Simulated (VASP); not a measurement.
The system is SnO2, a slab with vacuum.

```
CELL_PARAMETERS angstrom
3.18893 0.00000 0.00000
-1.59447 2.76170 0.00000
0.00000 0.00000 28.53365
ATOMIC_POSITIONS crystal
Sn 0.00000 0.00000 0.31542
O 0.33333 0.66667 0.35015
O 0.66667 0.33333 0.28068
```

Base run:

```yaml
Program: VASP 6.6.1
Functional: PBE
Potentials_or_basis: VASP PAW PBE potentials, release 64 (Sn_d, O)
Cutoff: 520 eV
k_mesh: 12 × 12 × 1
Occupations: gaussian, width 0.01 eV
Spin: no spin polarisation
```

Its results: band gap on the k mesh 2.85 eV (least direct gap 3.50 eV); largest force 0.594 eV/Å.

The run is repeated on the same cell with these changes: functional from PBE to r2SCAN. What comes out?

Band gap on the k mesh 3.43 eV (least direct gap 4.08 eV); largest force 0.089 eV/Å.

Caveats: spin-orbit coupling is left out, which moves the levels of the heavy elements; the PAW data sets were made with another functional, which shifts forces and pressure a little (at least some runs).

A k mesh can miss the band edges.

Wall time of the runs with 3 atoms in the input: PBE single point, 3.2 min; r2SCAN single point, 13 min. They ran on one MPI rank of Intel Xeon 8259CL. Launch command: `mpirun -np 1 vasp_std > vasp.out`. This isn't a like-for-like benchmark. The hosts were shared with other jobs.
